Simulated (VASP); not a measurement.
A run of VASP 6.6.1 is set up as follows.

INCAR

```
  ALGO = Normal
  EDIFF = 1E-6
  ENCUT = 700
  GGA = PS
  GGA_COMPAT = False
  ISIF = 2
  ISMEAR = 0
  LASPH = True
  LCHARG = False
  LREAL = False
  LWAVE = False
  NBANDS = 39
  NELM = 120
  PREC = Accurate
  SIGMA = 0.05
```

KPOINTS

```
k-points
0
Gamma
  12 12 4
```

POSCAR

```
NiO2
1.0
    2.7833395248      0.0000000000      0.0000000000
   -1.3916697624      2.3742860948      0.0000000000
    0.0000000000      0.0000000000     10.8430490062
Ni O
2 4
Direct
    0.0000000000      0.0000000000      0.0000000000
    0.0000000000      0.0000000000      0.5000000000
    0.6666666667      0.3333333333      0.0860929541
    0.6666666667      0.3333333333      0.4139070459
    0.3333333333      0.6666666667      0.9139070459
    0.3333333333      0.6666666667      0.5860929541
```

Potentials or basis: VASP PAW PBE potentials, release 64 (Ni_sv_GW, O).

Run with:

```console
$ cat potpaw_PBE.64/Ni_sv_GW/POTCAR potpaw_PBE.64/O/POTCAR > POTCAR
$ mpirun -np 1 vasp_std > vasp.out
```

Question: Estimate the band gap on the k mesh.

Answer: 1.17 eV (least direct gap 1.42 eV).

Question: Predict the largest force.

Answer: 0.259 eV/Å.

Forces in eV/Å, atoms in the order of the input:
```
Ni   0.000  0.000  0.000
Ni   0.000  0.000  0.000
O    0.000 -0.094  0.241
O    0.000 -0.094 -0.241
O    0.000  0.094 -0.241
O    0.000  0.094  0.241
```

Caveat: the cell differs from its parent crystal (strain -0.0150 x Voigt [0, 1, 0, 0, 0, 0]); the PAW data sets were made with another functional, which shifts forces and pressure a little; the run has no spin polarisation. Spin polarisation is off, so any magnetic state and its effect on volume and gap are missing.

Time and hardware: the PBEsol single point behind this (6 atoms in its input) took 15 min (wall time) on one MPI rank of Intel Xeon 6975P-C (Granite Rapids). The host was shared with other jobs.
